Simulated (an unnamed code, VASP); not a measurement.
## Two plane-wave programs on In2SnTe2

File INCAR:

```
SYSTEM = In2SnTe2
PREC = Accurate
ENCUT = 600
EDIFF = 1E-6
ISMEAR = 0
SIGMA = 0.1
LREAL = .FALSE.
LASPH = .TRUE.
NELM = 80
ALGO = Fast
ISIF = 3
LWAVE = .FALSE.
LCHARG = .FALSE.
GGA = PE
IBRION = 2
NSW = 100
EDIFFG = -0.01
```

File KPOINTS:

```
Automatic mesh
0
G
  12 12 6
  0 0 0
```

The input POSCAR:

```
In2SnTe2
1.0
    5.4160115187      0.0000000000      0.0000000000
   -2.7080057594      4.6904035624      0.0000000000
    0.0000000000      0.0000000000      6.3384370357
In Sn Te
2 1 2
Direct
    0.3333333333      0.6666666667      0.4326372676
    0.6666666667      0.3333333333      0.4326372676
    0.0000000000      0.0000000000      0.2099390484
    0.3333333333      0.6666666667      0.9301937833
    0.6666666667      0.3333333333      0.9301937833
```

Input for the unnamed code:

```yaml
crystal:
  lattice:
    - [5.4160115187, 0.0, 0.0]
    - [-2.7080057594, 4.6904035624, 0.0]
    - [0.0, 0.0, 6.3384370357]
  atoms:
    - { symbol: In, position: [0.3333333333, 0.6666666667, 0.4326372676] }
    - { symbol: In, position: [0.6666666667, 0.3333333333, 0.4326372676] }
    - { symbol: Sn, position: [0.0, 0.0, 0.2099390484] }
    - { symbol: Te, position: [0.3333333333, 0.6666666667, 0.9301937833] }
    - { symbol: Te, position: [0.6666666667, 0.3333333333, 0.9301937833] }
basis:
  ecutwfc: 420
kpoints:
  mp_grid: { grid: [12, 12, 6] }
hamiltonian:
  xc: pbe
scf:
  occupations: { method: gaussian, width: 0.1 }
output:
  forces: true
  stress: true
  eigenvalues: true
  write_density: true
  write_potential: true
  elf: true
  volumetric_format: npy
relax:
  adjacent_minimum: "off"
  f_tol: 0.01
  max_steps: 80
  cell: { stress_tol: 0.05 }
```

Alike in both runs: task relaxation of cell and atoms; functional PBE; k mesh 12 × 12 × 6; occupations gaussian, width 0.1 eV; no spin polarisation.

|  | VASP | unnamed code |
| --- | --- | --- |
| version | VASP 6.6.1 | unnamed code |
| potentials or method | VASP PAW PBE potentials, release 64 (In_d, Sn_d, Te) | scalar-relativistic, plane waves, PAW |
| plane-wave cutoff (eV) | 600 | 420 |
| valence electrons in the cell | 52 | 72 |

The unnamed code gave:

- gap on the k mesh at the Fermi level, each at its own relaxed structure (eV): none
- relaxed volume (Å³/atom): 32.31
- relaxed length of the cell vector where the two differ most in proportion (Å): 6.355

Task: Which values does VASP return?

Result: gap on the k mesh at the Fermi level, each at its own relaxed structure (eV): none; relaxed volume (Å³/atom): 32.29; relaxed length of the cell vector where the two differ most in proportion (Å): 6.351.

A gap of «none» marks a metal or a gap that the smearing closes. VASP's potentials hold 52 valence electrons a cell and the unnamed code's 72, so a difference there can come from the potentials and not from the codes.

Spin-orbit coupling is off throughout.

Time and hardware:

|  | unnamed code | VASP |
| --- | --- | --- |
| wall time | 76 s | not given |
| run on | 1 thread | 1 core |
| processor | Intel Xeon 6975P-C (Granite Rapids) | Intel Xeon Platinum 8259CL (Skylake/Cascade Lake) |
| launch command | `dft run input.yaml --threads 1 --pin off --max-ram 2560MiB --backend cpu --events-out ev --progress --plain --runs-dir out` | `mpirun -np 1 vasp_std > vasp.out` |

Each run was timed once on a host shared with other jobs, which can slow it. The unnamed code's time covers its whole relaxation, of 3 steps. The unnamed code was a development build. These times show the scale of the cost.
